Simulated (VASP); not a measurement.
A run of VASP 6.6.1 is set up as follows.

File INCAR:

```
PREC = Accurate
ENCUT = 520
EDIFF = 1E-6
ISMEAR = 0
SIGMA = 0.05
LREAL = False
LASPH = True
NELM = 80
ALGO = Normal
ISIF = 2
LWAVE = False
LCHARG = False
GGA = PE
NBANDS = 24
```

The input KPOINTS:

```
regular mesh
0
Gamma
  9 9 6
```

POSCAR

```
CaO
1.0
    3.9320961871      0.0000000000      0.0000000000
   -1.9660480935      3.4052951882      0.0000000000
    0.0000000000      0.0000000000      4.6412948097
Ca O
2 2
Direct
    0.3333333333      0.6666666667      0.7500000000
    0.6666666667      0.3333333333      0.2500000000
    0.3333333333      0.6666666667      0.2500000000
    0.6666666667      0.3333333333      0.7500000000
```

Potentials or basis: VASP PAW PBE potentials, release 64 (Ca_sv, O).

Run with:

```sh
$ cat potpaw_PBE.64/Ca_sv/POTCAR potpaw_PBE.64/O/POTCAR > POTCAR
$ mpirun -np 1 vasp_std > vasp.out
```

Question: What does it give for the band gap on the k mesh?

Answer: 3.31 eV.

Question: Estimate the pressure.

Answer: 8.0 GPa.

Stress tensor (GPa, compression positive):
```
 6.65  0.00  0.00
 0.00  6.65  0.00
 0.00  0.00 10.81
```

Caveat: the cell differs from its parent crystal (strain -0.015 along x and y, -0.030 along z); the cell stands under pressure. A k mesh can miss the band edges.

The PBE single point behind this (4 atoms in its input) needed 35 s on one MPI rank of Intel Xeon 6975P-C (Granite Rapids). The host was shared with other jobs.
